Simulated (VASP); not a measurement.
# ZnO (P6_3mc) in VASP: single point with PBE

Aim: the single point of ZnO with PBE.

Program: VASP 6.6.1. These are calculated values, not measurements. Logs are shortened: lines on timing, memory, paths and dates and some standing lists are left out, and cuts for length are marked.

## Step 1: The cell of the first run

The structure is hexagonal, space group P6_3mc (No. 186). The conventional cell has a = 3.280 Å, b = 3.280 Å, c = 5.294 Å, α = 90.00°, β = 90.00°, γ = 120.00°. Within 2.6 Å of Zn (site symmetry 3m) lie 4 O at 2.00 to 2.01 Å. Within 2.6 Å of O (site symmetry 3m) lie 4 Zn at 2.00 to 2.01 Å.

## Step 2: Single point, PBE

INCAR

```
SYSTEM = ZnO
  ALGO = Normal
  EDIFF = 1E-6
  ENCUT = 600
  GGA = PE
  GGA_COMPAT = .False.
  ISIF = 2
  ISMEAR = 0
  LASPH = .True.
  LCHARG = .True.
  LELF = .True.
  LREAL = .False.
  LVHAR = .True.
  LWAVE = .False.
  NBANDS = 26
  NELM = 120
  PREC = Accurate
  SIGMA = 0.02
```

KPOINTS

```
k-points
0
Gamma
  9 9 6
  0 0 0
```

POSCAR

```
ZnO
1.0
    3.2799023286      0.0000000000      0.0000000000
   -1.6399511643      2.8404787385      0.0000000000
    0.0000000000      0.0000000000      5.2940630302
Zn O
2 2
Direct
    0.3333333333      0.6666666667     -0.0010388213
    0.6666666667      0.3333333333      0.4989611787
    0.3333333333      0.6666666667      0.3780388213
    0.6666666667      0.3333333333      0.8780388213
```

Potentials or basis: VASP PAW PBE potentials, release 64 (Zn, O).

The run is started by

```bash
> cat potpaw_PBE.64/Zn/POTCAR potpaw_PBE.64/O/POTCAR > POTCAR
> mpirun -np 1 vasp_std > vasp.out
```

OUTCAR:

```text
SYSTEM = ZnO
   EDIFF = 1E-6
   ENCUT = 600
   GGA = PE
   ISIF = 2
   ISMEAR = 0
   LASPH = .True.
   LREAL = .False.
   NELM = 120
   PREC = Accurate

 ion  position               nearest neighbor table
   1  0.333  0.667  0.999-   4 2.00   4 2.00   4 2.00   3 2.01
   2  0.667  0.333  0.499-   3 2.00   3 2.00   3 2.00   4 2.01
   3  0.333  0.667  0.378-   2 2.00   2 2.00   2 2.00   1 2.01
   4  0.667  0.333  0.878-   1 2.00   1 2.00   1 2.00   2 2.01

  LATTYP: Found a hexagonal cell.
 ALAT       =     3.2799023286
 C/A-ratio  =     1.6140916710

  Lattice vectors:

 A1 = (   3.2799023286,   0.0000000000,   0.0000000000)
 A2 = (  -1.6399511643,   2.8404787385,   0.0000000000)
 A3 = (   0.0000000000,   0.0000000000,   5.2940630302)

Analysis of symmetry for initial positions (statically):
=====================================================================
 Subroutine PRICEL returns:
 Original cell was already a primitive cell.

 Routine SETGRP: Setting up the symmetry group for a
 hexagonal supercell.

 Subroutine GETGRP returns: Found 12 space group operations
 (whereof  6 operations were pure point group operations)
 out of a pool of 24 trial point group operations.

The static configuration has the point symmetry C_3v.
 The point group associated with its full space group is C_6v.

Analysis of symmetry for dynamics (positions and initial velocities):
=====================================================================
 Subroutine PRICEL returns:
 Original cell was already a primitive cell.

 Routine SETGRP: Setting up the symmetry group for a
 hexagonal supercell.

 Subroutine GETGRP returns: Found 12 space group operations
 (whereof  6 operations were pure point group operations)
 out of a pool of 24 trial point group operations.

The dynamic configuration has the point symmetry C_3v.
 The point group associated with its full space group is C_6v.

 Subroutine INISYM returns: Found 12 space group operations
 (whereof  6 operations are pure point group operations),
 and found     1 'primitive' translations

----------------------------------------------------------------------------------------

                                     Primitive cell

  volume of cell :      49.3221

  direct lattice vectors                    reciprocal lattice vectors
[... 77 lines left out ...]
   dimension x,y,z NGXF=    56 NGYF=   56 NGZF=   84
   ions per type =               2   2
   NGX,Y,Z   is equivalent  to a cutoff of  14.19, 14.19, 13.19 a.u.
   NGXF,Y,Z  is equivalent  to a cutoff of  28.38, 28.38, 26.38 a.u.
 SYSTEM =  ZnO
   PREC   = accura    normal or accurate (medium, high low for compatibility)
   ISTART =      0    job   : 0-new  1-cont  2-samecut
   ICHARG =      2    charge: 1-file 2-atom 10-const
   ISPIN  =      1    spin polarized calculation?
   LNONCOLLINEAR =      F non collinear calculations
   LSORBIT =      F    spin-orbit coupling
   LASPH  =      T    aspherical Exc in radial PAW
   ENCUT  =  600.0 eV  44.10 Ry    6.64 a.u.   6.55  6.55 10.57*2*pi/ulx,y,z
   NELM   =    120;   NELMIN=  2; NELMDL= -5     # of ELM steps
   EDIFF  = 0.1E-05   stopping-criterion for ELM
   LREAL  =      F    real-space projection
[... 7 lines left out ...]
   TEBEG  =    0.0;   TEEND  =   0.0 temperature during run
   PSTRESS=    0.0 pullay stress
   NELECT =      36.0000    total number of electrons
   NUPDOWN=      -1.0000    fix difference up-down
   EMIN   =  10.00;   EMAX   =-10.00  energy-range for DOS
   EFERMI =   0.00;   METHOD = LEGACY
   ISMEAR =     0;   SIGMA  =   0.02  broadening in eV -4-tet -1-fermi 0-gaus
   EFERMI_NEDOS =   21; number of points for ismear=-14 and -15
   IALGO  =     38    algorithm
   IMIX   =      4    mixing-type and parameters
     AMIX     =   0.40;   BMIX     =  1.00
     AMIX_MAG =   1.60;   BMIX_MAG =  1.00
  volume/ion in A,a.u.               =      12.33        83.21
  Fermi-wavevector in a.u.,A,eV,Ry     =   1.473992  2.785441 29.560733  2.172653
  Thomas-Fermi vector in A             =   2.588818
   LORBIT       =      0    0 simple, 1 ext, 2 COOP (PROOUT), +10 PAW based schemes
   GGA     = PE    functional components
   LHFCALC =     F    Hartree Fock is set to
   AEXX    =    0.0000 exact exchange contribution
   IVDW    =     0    specifies the selected vdW correction
   LEPSILON=     F    determine dielectric tensor
   LRPA    =     F    only Hartree local field effects (RPA)
 non-spin polarized calculation
 Gauss-broadening in eV      SIGMA  =   0.02
  energy-cutoff  :      600.00
  volume of cell :       49.32
 maximum number of plane-waves:      1677
 NGX is ok and might be reduce to    28

 number of electron      36.0000013 magnetization

 Free energy of the ion-electron system (eV)
  ---------------------------------------------------
  ext. energy  EPLUGINS =         0.00000000
  ---------------------------------------------------
  free energy    TOTEN  =       -17.86461826 eV

  energy without entropy =      -17.86461826  energy(sigma->0) =      -17.86461826

 E-fermi :   1.0019     XC(G=0): -10.7230

 val. band max:        0.8902320045   @ k =   0.0000   0.0000   0.0000
 cond. band min:       1.6182364433   @ k =   0.0000   0.0000   0.0000
 fundamental gap:      0.7280044389
 Fermi energy:         1.0019480034

 k-point     1 :       0.0000    0.0000    0.0000
  band No.  band energies     occupation
      1     -16.9247      2.00000
      2     -16.2582      2.00000
      3      -4.6447      2.00000
      4      -4.6447      2.00000
      5      -4.6054      2.00000
      6      -4.4890      2.00000
[... 685 lines left out ...]
     25      14.1700      0.00000
     26      14.9364      0.00000

 [... further k-points ...]
[... 5 lines left out ...]
  --------------------------------------------------------------------------------------
  -------------------------------------------------------------------------------------
  Total        0.2099563      0.2099563      0.2034878      0.0000000      0.0000000      0.0000000
  in kB        6.8202120      6.8202120      6.6100903      0.0000000      0.0000000      0.0000000
  external PRESSURE =       6.7501714 kB  Pullay stress =       0.0000000 kB

 VOLUME and BASIS-vectors are now :
 -----------------------------------------------------------------------------
  energy-cutoff  :      600.00
  volume of cell :       49.32
      direct lattice vectors                 reciprocal lattice vectors
     3.279902329  0.000000000  0.000000000     0.304887128  0.176026665  0.000000000
    -1.639951164  2.840478738  0.000000000     0.000000000  0.352053330  0.000000000
     0.000000000  0.000000000  5.294063030     0.000000000  0.000000000  0.188890838

 POSITION                                       TOTAL-FORCE (eV/Angst)
 -----------------------------------------------------------------------------------
     -0.00000      1.89365      5.28856         0.000000     -0.000000      0.001034
      1.63995      0.94683      2.64153         0.000000      0.000000      0.001034
     -0.00000      1.89365      2.00136        -0.000000      0.000000     -0.001034
      1.63995      0.94683      4.64839         0.000000     -0.000000     -0.001034
 -----------------------------------------------------------------------------------
    total drift:                                0.000000      0.000001      0.001755

  FREE ENERGIE OF THE ION-ELECTRON SYSTEM (eV)
  ---------------------------------------------------
  free  energy   TOTEN  =       -17.8646182632 eV

  energy  without entropy=      -17.8646182632  energy(sigma->0) =      -17.86461826
```

Wall time 74 s (1 thread of Intel Xeon (Emerald Rapids), shared host); peak memory 0.21 GiB.

Results:

| Quantity | Value |
| --- | --- |
| Free energy | -17.8646 eV |
| Pressure | 0.7 GPa |
| Band gap on the k mesh | 0.73 eV |

Caveat: semilocal functionals underestimate gaps, and a narrow one can read as zero.
